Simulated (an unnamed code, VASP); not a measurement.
# TiSeS3 in VASP and in the unnamed code

```
Ti Se S
1.0
     4.81212    0.00000    0.00000
     0.00000    4.81212    0.00000
     0.00000    0.00000    4.81212
Ti Se S
1 1 3
Direct
  0.00000 0.00000 0.00000
  0.50000 0.50000 0.50000
  0.00000 0.50000 0.50000
  0.50000 0.00000 0.50000
  0.50000 0.50000 0.00000
```

Change from the starting cell: species swapped into the ErBRh3 type (Pm-3m, No. 221).

Alike in both runs: task relaxation of cell and atoms; functional PBE; k mesh 8 × 8 × 8; occupations gaussian, width 0.1 eV; collinear spin.

|  | VASP | unnamed code |
| --- | --- | --- |
| version | VASP 6.6.1 | unnamed code |
| potentials or method | VASP PAW PBE potentials, release 64 (Ti_sv, Se, S) | scalar-relativistic, plane waves, PAW |
| plane-wave cutoff (eV) | 600 | 420 |
| valence electrons in the cell | 36 | 46 |

|  | VASP | unnamed code | unnamed code less VASP |
| --- | --- | --- | --- |
| gap on the k mesh at the Fermi level, each at its own relaxed structure (eV) | none | none | - |
| net moment per atom (μB) | 0.25 | 0.25 | 0.000 |
| size of the moment on the site where the two differ most (μB) | 1.48 | 1.62 | +0.142 |
| relaxed volume (Å³/atom) | 21.07 | 21.07 | +0.001 |
| relaxed length of the cell vector where the two differ most in proportion (Å) | 4.723 | 4.723 | +0.0001 |

Site moments also hang on the region over which each program counts them. A gap of «none» marks a metal or a gap that the smearing closes. VASP's potentials hold 36 valence electrons a cell and the unnamed code's 46, so a difference there can come from the potentials and not from the codes.

How long it took:

- unnamed code: 113 s of wall time on 1 thread of an Intel Xeon Platinum 8259CL (Skylake/Cascade Lake), started by `dft run input.yaml --threads 1 --pin off --max-ram 2560MiB --backend cpu --events-out ev --progress --plain --runs-dir out`.

Each run was timed once on a host shared with other jobs, which can slow it. The unnamed code's time covers its whole relaxation, of 5 steps. The unnamed code was a development build. These times show the scale of the cost.
